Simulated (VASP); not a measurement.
# CsTaSb2 (P6_3/mmc) in VASP: a series of runs, part 2 of 2

VASP 6.6.1.

### 3 Relaxation of cell and atoms, PBE

This run uses another cell than the first one, of 27.63 Å³/atom.

INCAR reads:

```
SYSTEM = CsTaSb2
PREC = Accurate
ENCUT = 600
EDIFF = 1E-6
ISMEAR = 0
SIGMA = 0.1
LREAL = .False.
LASPH = .True.
NELM = 80
ALGO = Normal
ISIF = 3
LWAVE = .False.
LCHARG = .False.
GGA = PE
IBRION = 2
NSW = 90
EDIFFG = -0.04
```

KPOINTS reads:

```
Automatic mesh
0
Gamma
  6 6 1
  0 0 0
```

POSCAR reads:

```
CsTaSb2
1.0
    3.8490677569      0.0000000000      0.0000000000
   -1.9245338785      3.3333904584      0.0000000000
    0.0000000000      0.0000000000     17.2265969541
Cs Ta Sb
2 2 4
Direct
    0.3333333333      0.6666666667      0.7500000000
    0.6666666667      0.3333333333      0.2500000000
    0.0000000000      0.0000000000      0.5000000000
    0.0000000000      0.0000000000      0.0000000000
    0.3333333333      0.6666666667      0.4140000000
    0.6666666667      0.3333333333      0.9140000000
    0.6666666667      0.3333333333      0.5860000000
    0.3333333333      0.6666666667      0.0860000000
```

Potentials or basis: VASP PAW PBE potentials, release 64 (Cs_sv, Ta_pv, Sb).

The run is started by

```bash
$ cat potpaw_PBE.64/Cs_sv/POTCAR potpaw_PBE.64/Ta_pv/POTCAR potpaw_PBE.64/Sb/POTCAR > POTCAR
$ mpirun -np 1 vasp_std > vasp.out
```

OUTCAR:

```text
SYSTEM = CsTaSb2
   PREC = Accurate
   ENCUT = 600
   EDIFF = 1E-6
   ISMEAR = 0
   LREAL = .False.
   LASPH = .True.
   NELM = 80
   ISIF = 3
   GGA = PE
   IBRION = 2
   NSW = 90
   EDIFFG = -0.04

 ion  position               nearest neighbor table
   1  0.333  0.667  0.750-
   2  0.667  0.333  0.250-
   3  0.000  0.000  0.500-   5 2.67   7 2.67   7 2.67   5 2.67   7 2.67   5 2.67
   4  0.000  0.000  0.000-   6 2.67   8 2.67   6 2.67   8 2.67   6 2.67   8 2.67
   5  0.333  0.667  0.414-   3 2.67   3 2.67   3 2.67   7 3.70   7 3.70   7 3.70
   6  0.667  0.333  0.914-   4 2.67   4 2.67   4 2.67   8 3.70   8 3.70   8 3.70
   7  0.667  0.333  0.586-   3 2.67   3 2.67   3 2.67   5 3.70   5 3.70   5 3.70
   8  0.333  0.667  0.086-   4 2.67   4 2.67   4 2.67   6 3.70   6 3.70   6 3.70

  LATTYP: Found a hexagonal cell.
 ALAT       =     3.8490677569
 C/A-ratio  =     4.4755244756

  Lattice vectors:

 A1 = (   3.8490677569,   0.0000000000,   0.0000000000)
 A2 = (  -1.9245338785,   3.3333904584,   0.0000000000)
 A3 = (   0.0000000000,   0.0000000000,  17.2265969541)

Analysis of symmetry for initial positions (statically):
=====================================================================
 Subroutine PRICEL returns:
 Original cell was already a primitive cell.

 Routine SETGRP: Setting up the symmetry group for a
 hexagonal supercell.
[... 135 lines left out ...]
     AMIX_MAG =   1.60;   BMIX_MAG =  1.00
  volume/ion in A,a.u.               =      27.63       186.44
  Fermi-wavevector in a.u.,A,eV,Ry     =   1.060014  2.003136 15.287903  1.123629
  Thomas-Fermi vector in A             =   2.195380
   LORBIT       =      0    0 simple, 1 ext, 2 COOP (PROOUT), +10 PAW based schemes
   GGA     = PE    functional components
   LHFCALC =     F    Hartree Fock is set to
   AEXX    =    0.0000 exact exchange contribution
   IVDW    =     0    specifies the selected vdW correction
   LEPSILON=     F    determine dielectric tensor
   LRPA    =     F    only Hartree local field effects (RPA)
 conjugate gradient relaxation of ions
 non-spin polarized calculation
 Gauss-broadening in eV      SIGMA  =   0.10
  energy-cutoff  :      600.00
  volume of cell :      221.02
 maximum number of plane-waves:      7406
 NGX is ok and might be reduce to    32

--------------------------------------- Ionic step        1  -------------------------------------------

 number of electron      59.9999998 magnetization

 Free energy of the ion-electron system (eV)
  ---------------------------------------------------
  ext. energy  EPLUGINS =         0.00000000
  ---------------------------------------------------
  free energy    TOTEN  =       -40.40020603 eV

  energy without entropy =      -40.37915591  energy(sigma->0) =      -40.38968097

 E-fermi :   6.2794     XC(G=0): -10.0597

 val. band max:        6.2641789026   @ k =   0.1667   0.1667   0.0000
 cond. band min:       6.3242903144   @ k =   0.3333   0.0000   0.0000
 fundamental gap:      0.0601114118
 Fermi energy:         6.2794124533
[... 886 lines left out ...]
--------------------------------------- Ionic step        9  -------------------------------------------

 number of electron      59.9999992 magnetization

 Free energy of the ion-electron system (eV)
  ---------------------------------------------------
  ext. energy  EPLUGINS =         0.00000000
  ---------------------------------------------------
  free energy    TOTEN  =       -42.10884577 eV

  energy without entropy =      -42.08537002  energy(sigma->0) =      -42.09710790

 E-fermi :   4.8631     XC(G=0):  -9.4065

 val. band max:        4.8526539936   @ k =   0.5000   0.0000   0.0000
 cond. band min:       4.9045215953   @ k =   0.3333   0.0000   0.0000
 fundamental gap:      0.0518676017
 Fermi energy:         4.8630507594
[... 306 lines left out ...]
  FREE ENERGIE OF THE ION-ELECTRON SYSTEM (eV)
  ---------------------------------------------------
  free  energy   TOTEN  =       -42.1088457709 eV

  energy  without entropy=      -42.0853700211  energy(sigma->0) =      -42.09710790

 reached required accuracy - stopping structural energy minimisation
```

OSZICAR:

```text
N       E                     dE             d eps       ncg     rms          rms(c)
DAV:   1     0.535471571859E+03    0.53547E+03   -0.28224E+04   552   0.162E+03
DAV:   2     0.313395480733E+01   -0.53234E+03   -0.52349E+03   612   0.329E+02
DAV:   3    -0.412200639713E+02   -0.44354E+02   -0.43849E+02   616   0.898E+01
[... 87 lines left out ...]
DAV:   3    -0.421088933843E+02    0.19599E-03   -0.72834E-04   656   0.993E-02    0.347E-02
DAV:   4    -0.421088526379E+02    0.40746E-04   -0.19283E-04   600   0.621E-02    0.108E-02
DAV:   5    -0.421088494276E+02    0.32103E-05   -0.77383E-06   556   0.126E-02    0.624E-03
DAV:   6    -0.421088463131E+02    0.31146E-05   -0.21926E-06   372   0.616E-03    0.170E-03
DAV:   7    -0.421088457709E+02    0.54218E-06   -0.41190E-07   276   0.362E-03
   9 F= -.42108846E+02 E0= -.42097108E+02  d E =-.171178E-03
```

It took 4.7 min on 1 thread of Intel Xeon 6975P-C (Granite Rapids), shared host; peak memory 0.43 GiB.

Results:

* Free energy: -42.1088 eV
* Relaxed volume: 32.11 Å³/atom
* Relaxed cell: a = 4.010 Å, b = 4.010 Å, c = 18.448 Å, α = 90.00°, β = 90.00°, γ = 120.00°
* Space group after relaxing (to 0.1 Å): P6_3/mmc (No. 194)
* Energy gained by relaxing: 213.6 meV/atom
* Ionic steps: 9
* Pressure after relaxing: -0.1 GPa
* Largest force after relaxing: 0.004 eV/Å
* Band gap on the k mesh: zero (bands 30 and 31 overlap by 0.53 eV)

Forces in eV/Å, atoms in the order of the input:
```
Cs   0.000  0.000  0.000
Cs   0.000  0.000  0.000
Ta   0.000  0.000  0.000
Ta   0.000  0.000  0.000
Sb   0.000  0.000  0.004
Sb   0.000  0.000  0.004
Sb   0.000  0.000 -0.004
Sb   0.000  0.000 -0.004
```

The path:
```tsv
step	energy change (eV)	largest force (eV/Å)	pressure (GPa)	volume (Å³)
1	0.0000	2.5297	13.80	221.02
2	-0.2775	1.3979	-6.89	306.19
3	-1.7011	0.0324	-0.40	259.81
4	-1.7030	0.0205	-0.13	258.65
5	-1.7029	0.0569	0.06	257.86
6	-1.7049	0.0535	0.06	257.58
7	-1.7081	0.0485	0.04	256.75
8	-1.7085	0.0471	0.04	256.38
9	-1.7086	0.0041	-0.14	256.85
```

Final structure:
```xyz
8
Lattice="4.0095 0.0000 0.0000 -2.0048 3.4723 0.0000 0.0000 0.0000 18.4484" Properties=species:S:1:pos:R:3 pbc="T T T"
Cs    0.0000    2.3149   13.8363
Cs    2.0048    1.1574    4.6121
Ta    4.0095    0.0000    9.2242
Ta    4.0095    0.0000    0.0000
Sb    0.0000    2.3149    7.5579
Sb    2.0048    1.1574   16.7821
Sb    2.0048    1.1574   10.8905
Sb    0.0000    2.3149    1.6663
```

Caveat: the k points lie up to 0.34 Å⁻¹ apart in the final cell, too coarse for converged energies and pressures of a metal; the volume moved by over 15 % at a fixed basis, so the end points are rough; spin-orbit coupling is left out, which moves the levels of the heavy elements.

The gap in the log of VASP goes by the Fermi energy; the results here count the filled bands.